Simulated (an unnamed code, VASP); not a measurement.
PtSe2 in VASP and in the unnamed code

The input POSCAR:

```
PtSe2
1.0
    3.5795043541      0.0000000000      0.0000000000
   -1.7897521770      3.0999417036      0.0000000000
    0.0000000000      0.0000000000      5.8164888559
Pt Se
1 2
Direct
    0.0000000000      0.0000000000      0.0000000000
    0.3333333333      0.6666666667      0.2379399976
    0.6666666667      0.3333333333      0.7620600024
```

INCAR.step1

```
PREC = Accurate
ENCUT = 520
EDIFF = 1E-5
ISMEAR = 0
SIGMA = 0.01
LREAL = False
LASPH = True
NELM = 100
ALGO = Normal
ISIF = 2
LWAVE = True
NBANDS = 18
GGA = PE
KPAR = 4
```

File INCAR.step2:

```
PREC = Accurate
ENCUT = 520
EDIFF = 1E-7
ISMEAR = 0
SIGMA = 0.01
LREAL = False
LASPH = True
NELM = 100
ALGO = Normal
ISIF = 2
LWAVE = False
LCHARG = True
GGA = PE
LHFCALC = True
HFSCREEN = 0.2079
PRECFOCK = Normal
LVHAR = True
NBANDS = 18
ISTART = 1
KPAR = 4
```

File KPOINTS:

```
regular mesh
0
Gamma
  6 6 4
```

Input for the unnamed code:

```yaml
crystal:
  lattice:
    - [3.5795043541, 0.0, 0.0]
    - [-1.789752177, 3.0999417036, 0.0]
    - [0.0, 0.0, 5.8164888559]
  atoms:
    - { symbol: Pt, position: [0.0, 0.0, 0.0] }
    - { symbol: Se, position: [0.3333333333, 0.6666666667, 0.2379399976] }
    - { symbol: Se, position: [0.6666666667, 0.3333333333, 0.7620600024] }
kpoints:
  mp_grid: { grid: [6, 6, 4] }
  band_path:
    path:
      - [0.0, 0.0, 0.0]
      - [0.5, 0.0, 0.0]
      - [0.3333333333, 0.3333333333, 0.0]
      - [0.0, 0.0, 0.5]
      - [0.5, 0.0, 0.5]
      - [0.3333333333, 0.3333333333, 0.5]
      - [0.0, 0.25, 0.3333333333]
      - [0.0, 0.132812, 0.130208]
      - [0.0, 0.264323, 0.326823]
    npoints: 1
hamiltonian:
  xc: hse06
scf:
  occupations: { method: fixed }
  n_extra_bands: 4
output:
  forces: true
  stress: true
  eigenvalues: true
```

Change from the starting cell: epitaxial_xy strain -4.0%.

Alike in both runs: task single point; functional HSE06; k mesh 6 × 6 × 4; no spin polarisation.

|  | VASP | unnamed code |
| --- | --- | --- |
| version | VASP 6.6.1 | unnamed code |
| potentials or method | VASP PAW PBE potentials, release 64 (Pt, Se) | plane waves, PAW |
| plane-wave cutoff (eV) | 520 | 420 |
| occupations | gaussian, width 0.01 eV | fixed |
| valence electrons in the cell | 22 | 50 |

```tsv
	VASP	unnamed code	unnamed code less VASP
gap on the k mesh at the Fermi level (eV)	1.20	1.21	+0.013
pressure (GPa)	3.8	4.0	+0.21
traceless stress, the component that is largest in VASP (GPa)	-4.31	-4.38	-0.066
rms of the force components (eV/Å)	0.167	0.160	-0.0062
```

Atom by atom the forces differ by 0.006 eV/Å (rms over components). VASP's potentials hold 22 valence electrons a cell and the unnamed code's 50, so a difference there can come from the potentials and not from the codes. The unnamed code's warnings: stress exchange threshold loose, stress scf threshold loose.

Neither program's run includes spin-orbit coupling.

Time and hardware:

- unnamed code: 45 s of wall time on 1 NVIDIA H100 GPU, with 2 threads of an AMD EPYC 7R13 (Zen 3).

Each run was timed once on a shared host, so it is rough. A time includes anything else that the run computed. The unnamed code was a development build.
